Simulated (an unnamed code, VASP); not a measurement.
# One calculation of Be3CdO4, two programs

```
CELL_PARAMETERS angstrom
4.78142 0.00000 0.00000
0.00000 4.78142 0.00000
0.00000 0.00000 4.78142
ATOMIC_POSITIONS crystal
Be 0.00000 0.00000 0.50000
Be 0.00000 0.50000 0.00000
Be 0.50000 0.00000 0.00000
Cd 0.00000 0.00000 0.00000
O 0.20900 0.20900 0.20900
O 0.20900 0.79100 0.79100
O 0.79100 0.20900 0.79100
O 0.79100 0.79100 0.20900
```

Change from the starting cell: species swapped into the Li3VS4 type (P-43m, No. 215).

Alike in both runs: task relaxation of cell and atoms; functional PBE; k mesh 3 × 3 × 3; occupations gaussian, width 0.15 eV; no spin polarisation.

|  | VASP | unnamed code |
| --- | --- | --- |
| version | VASP 6.6.1 | unnamed code |
| potentials or method | VASP PAW PBE potentials, release 64 (Be, Cd_sv_GW, O), cutoff 700 eV | scalar-relativistic, plane waves, PAW |
| valence electrons in the cell | 50 | 50 |

|  | VASP | unnamed code | unnamed code less VASP |
| --- | --- | --- | --- |
| gap on the k mesh at the Fermi level, each at its own relaxed structure (eV) | 2.00 | 2.00 | 0.000 |
| relaxed volume (Å³/atom) | 11.57 | 11.73 | +0.165 |
| relaxed length of the cell vector where the two differ most in proportion (Å) | 4.523 | 4.545 | +0.0213 |

The k mesh is coarse, so the values compare programs but aren't converged. Noted on VASP's run: the volume moved by over 15 %.

How long it took:

- unnamed code: 5.5 s of wall time on 1 thread of an Intel Xeon 6975P-C (Granite Rapids), started by `dft run input.yaml --threads 1 --pin off --max-ram 2560MiB --backend cpu --events-out ev --progress --plain --runs-dir out`.

Each run was timed once on a shared host, so it is rough. The unnamed code's time covers its whole relaxation, of 6 steps. The unnamed code was a development build.
